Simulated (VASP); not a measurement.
# WC (I4/mmm) in VASP: single point with PBEsol

Aim: the single point of WC with PBEsol.

Everything below comes from runs of VASP 6.6.1. Logs are shortened: lines on timing, memory, paths and dates and some standing lists are left out, and cuts for length are marked.

## Step 1: The cell of the first run

It takes space group I4/mmm (No. 139, tetragonal). Conventional cell: a = 3.101 Å, b = 3.101 Å, c = 4.166 Å, α = 90.00°, β = 90.00°, γ = 90.00°. Within 2.8 Å of W (site symmetry 4/mmm) lie 6 C at 2.08 to 2.19 Å. Within 2.8 Å of C (site symmetry 4/mmm) lie 6 W at 2.08 to 2.19 Å.

## Step 2: Single point, PBEsol (strain +0.000 along x and y, -0.050 along z)

INCAR

```
SYSTEM = WC
PREC = Accurate
ENCUT = 1300
EDIFF = 1E-6
ISMEAR = 0
SIGMA = 0.15
LREAL = .False.
LASPH = .True.
NELM = 120
ALGO = Normal
ISIF = 2
LWAVE = .False.
LCHARG = .True.
GGA = PS
LELF = .True.
LVHAR = .True.
NBANDS = 16
GGA_COMPAT = .False.
```

KPOINTS

```
Automatic mesh
0
Gamma
  18 18 18
  0 0 0
```

POSCAR

```
WC
1.0
    0.0000000000      2.1926840000      2.0830498000
    2.1926840000      0.0000000000      2.0830498000
    2.1926840000      2.1926840000      0.0000000000
W C
1 1
Direct
    0.0000000000      0.0000000000      0.0000000000
    0.5000000000      0.5000000000      0.5000000000
```

Potentials or basis: VASP PAW PBE potentials, release 64 (W_sv, C_h).

Run with:

```console
cat potpaw_PBE.64/W_sv/POTCAR potpaw_PBE.64/C_h/POTCAR > POTCAR
mpirun -np 1 vasp_std > vasp.out
```

OUTCAR:

```text
SYSTEM = WC
   PREC = Accurate
   ENCUT = 1300
   EDIFF = 1E-6
   ISMEAR = 0
   LREAL = .False.
   LASPH = .True.
   NELM = 120
   ISIF = 2
   GGA = PS

 ion  position               nearest neighbor table
   1  0.000  0.000  0.000-   2 2.08   2 2.08   2 2.19   2 2.19   2 2.19   2 2.19
   2  0.500  0.500  0.500-   1 2.08   1 2.08   1 2.19   1 2.19   1 2.19   1 2.19

  LATTYP: Found a body centered tetragonal cell.
 ALAT       =     3.1009234508
 C/A-ratio  =     1.3435028843

  Lattice vectors:

 A1 = (   0.0000000000,  -2.1926840000,  -2.0830498000)
 A2 = (   0.0000000000,   2.1926840000,  -2.0830498000)
 A3 = (   2.1926840000,   0.0000000000,   2.0830498000)

Analysis of symmetry for initial positions (statically):
=====================================================================
 Subroutine PRICEL returns:
 Original cell was already a primitive cell.

 Routine SETGRP: Setting up the symmetry group for a
 body centered tetragonal supercell.

 Subroutine GETGRP returns: Found 16 space group operations
 (whereof 16 operations were pure point group operations)
 out of a pool of 16 trial point group operations.

The static configuration has the point symmetry D_4h.

Analysis of symmetry for dynamics (positions and initial velocities):
=====================================================================
 Subroutine PRICEL returns:
 Original cell was already a primitive cell.

 Routine SETGRP: Setting up the symmetry group for a
 body centered tetragonal supercell.

 Subroutine GETGRP returns: Found 16 space group operations
 (whereof 16 operations were pure point group operations)
 out of a pool of 16 trial point group operations.

The dynamic configuration has the point symmetry D_4h.

 Subroutine INISYM returns: Found 16 space group operations
 (whereof 16 operations are pure point group operations),
 and found     1 'primitive' translations

----------------------------------------------------------------------------------------

                                     Primitive cell

  volume of cell :      20.0300

  direct lattice vectors                    reciprocal lattice vectors
     0.000000000  2.192684000  2.083049800    -0.228031034  0.228031034  0.240032667
     2.192684000  0.000000000  2.083049800     0.228031034 -0.228031034  0.240032667
     2.192684000  2.192684000  0.000000000     0.228031034  0.228031034 -0.240032667

  length of vectors
     3.024394087  3.024394087  3.100923451     0.402009933  0.402009933  0.402009933

[... 79 lines left out ...]
   NELM   =    120;   NELMIN=  2; NELMDL= -5     # of ELM steps
   EDIFF  = 0.1E-05   stopping-criterion for ELM
   LREAL  =      F    real-space projection
   EDIFFG = 0.1E-04   stopping-criterion for IOM
   NSW    =      0    number of steps for IOM
   IBRION =     -1    ionic relax: 0-MD 1-quasi-New 2-CG
   NFREE  =      0    steps in history (QN), initial steepest desc. (CG)
   ISIF   =      2    stress and relaxation
   ISYM   =      2    0-nonsym 1-usesym 2-fastsym
   POTIM  = 0.5000    time-step for ionic-motion
   TEBEG  =    0.0;   TEEND  =   0.0 temperature during run
   PSTRESS=    0.0 pullay stress
   NELECT =      18.0000    total number of electrons
   NUPDOWN=      -1.0000    fix difference up-down
   EMIN   =  10.00;   EMAX   =-10.00  energy-range for DOS
   EFERMI =   0.00;   METHOD = LEGACY
   ISMEAR =     0;   SIGMA  =   0.15  broadening in eV -4-tet -1-fermi 0-gaus
   EFERMI_NEDOS =   21; number of points for ismear=-14 and -15
   IALGO  =     38    algorithm
   IMIX   =      4    mixing-type and parameters
     AMIX     =   0.40;   BMIX     =  1.00
     AMIX_MAG =   1.60;   BMIX_MAG =  1.00
  volume/ion in A,a.u.               =      10.02        67.58
  Fermi-wavevector in a.u.,A,eV,Ry     =   1.579811  2.985410 33.957451  2.495802
  Thomas-Fermi vector in A             =   2.680134
   LORBIT       =      0    0 simple, 1 ext, 2 COOP (PROOUT), +10 PAW based schemes
   GGA     = PS    functional components
   LHFCALC =     F    Hartree Fock is set to
   AEXX    =    0.0000 exact exchange contribution
   IVDW    =     0    specifies the selected vdW correction
   LEPSILON=     F    determine dielectric tensor
   LRPA    =     F    only Hartree local field effects (RPA)
 non-spin polarized calculation
 Gauss-broadening in eV      SIGMA  =   0.15
  energy-cutoff  :     1300.00
  volume of cell :       20.03
 maximum number of plane-waves:      2154
   NGX = 17   NGY = 17   NGZ = 19

 number of electron      18.0000000 magnetization

 Free energy of the ion-electron system (eV)
  ---------------------------------------------------
  ext. energy  EPLUGINS =         0.00000000
  ---------------------------------------------------
  free energy    TOTEN  =       -22.90987044 eV

  energy without entropy =      -22.89998126  energy(sigma->0) =      -22.90492585

 E-fermi :  13.3688     XC(G=0): -14.1639

 val. band max:       13.3679134715   @ k =  -0.2222   0.1111   0.3333
 cond. band min:      13.3817111814   @ k =   0.2778   0.0000   0.2778
 fundamental gap:      0.0137977099
 Fermi energy:        13.3688080653

 k-point     1 :       0.0000    0.0000    0.0000
  band No.  band energies     occupation
      1     -61.9331      2.00000
      2     -25.9432      2.00000
      3     -25.9234      2.00000
      4     -25.9234      2.00000
      5      -2.8499      2.00000
      6      10.2301      2.00000
[... 433 lines left out ...]
      3     -25.9895      2.00000
      4     -25.9656      2.00000
      5      -1.2280      2.00000
      6       6.9584      2.00000
[... 8 lines left out ...]
     15      25.9178      0.00000
     16      29.4977      0.00000

 [... further k-points ...]

------------------------ aborting loop because EDIFF is reached ----------------------------------------

  FORCE on cell =-STRESS in cart. coord.  units (eV):
  Direction    XX          YY          ZZ          XY          YZ          ZX
  --------------------------------------------------------------------------------------
  -------------------------------------------------------------------------------------
  Total       -0.0102553     -0.0102553      5.0109356      0.0000000      0.0000000     -0.0000000
  in kB       -0.8203092     -0.8203092    400.8184098      0.0000000      0.0000000     -0.0000000
  external PRESSURE =     133.0592638 kB  Pullay stress =       0.0000000 kB

 VOLUME and BASIS-vectors are now :
 -----------------------------------------------------------------------------
  energy-cutoff  :     1300.00
  volume of cell :       20.03
      direct lattice vectors                 reciprocal lattice vectors
     0.000000000  2.192684000  2.083049800    -0.228031034  0.228031034  0.240032667
     2.192684000  0.000000000  2.083049800     0.228031034 -0.228031034  0.240032667
     2.192684000  2.192684000  0.000000000     0.228031034  0.228031034 -0.240032667

 POSITION                                       TOTAL-FORCE (eV/Angst)
 -----------------------------------------------------------------------------------
      0.00000      0.00000      0.00000        -0.000000     -0.000000      0.000000
      2.19268      2.19268      2.08305         0.000000      0.000000     -0.000000
 -----------------------------------------------------------------------------------
    total drift:                               -0.000000      0.000000      0.000000

  FREE ENERGIE OF THE ION-ELECTRON SYSTEM (eV)
  ---------------------------------------------------
  free  energy   TOTEN  =       -22.9098704413 eV

  energy  without entropy=      -22.8999812611  energy(sigma->0) =      -22.90492585
```

stdout:

```text
POSCAR found type information on POSCAR W C
 POSCAR found :  2 types and       2 ions
 scaLAPACK will be used
 -----------------------------------------------------------------------------
|                                                                             |
|                                                                             |
|     You enforced a specific xc type in the INCAR file but a different       |
|     I HOPE YOU KNOW WHAT YOU ARE DOING!                                     |
|                                                                             |
 -----------------------------------------------------------------------------

 LDA part: xc-table for (Slater+PW92), standard interpolation
 POSCAR, INCAR and KPOINTS ok, starting setup
 FFT: planning ... GRIDC
 FFT: planning ... GRID_SOFT
 FFT: planning ... GRID
 WAVECAR not read
 entering main loop
```

It took 4.2 min on 1 thread of AMD EPYC 9R45 (Zen 5), shared host; peak memory 0.66 GiB.

What came out:

| Quantity | Value |
| --- | --- |
| Free energy | -22.9099 eV |
| Pressure | 13.3 GPa |
| Band gap on the k mesh | zero (bands 9 and 10 overlap by 3.09 eV) |

Stress tensor (GPa, compression positive):
```
-0.08  0.00  0.00
 0.00 -0.08  0.00
 0.00  0.00 40.08
```

Caveat: the cell differs from its parent crystal (strain +0.000 along x and y, -0.050 along z); the stress differs along the axes, from -0 to 40 GPa; the PAW data sets were made with another functional, which shifts forces and pressure a little; spin-orbit coupling is left out, which moves the levels of the heavy elements.
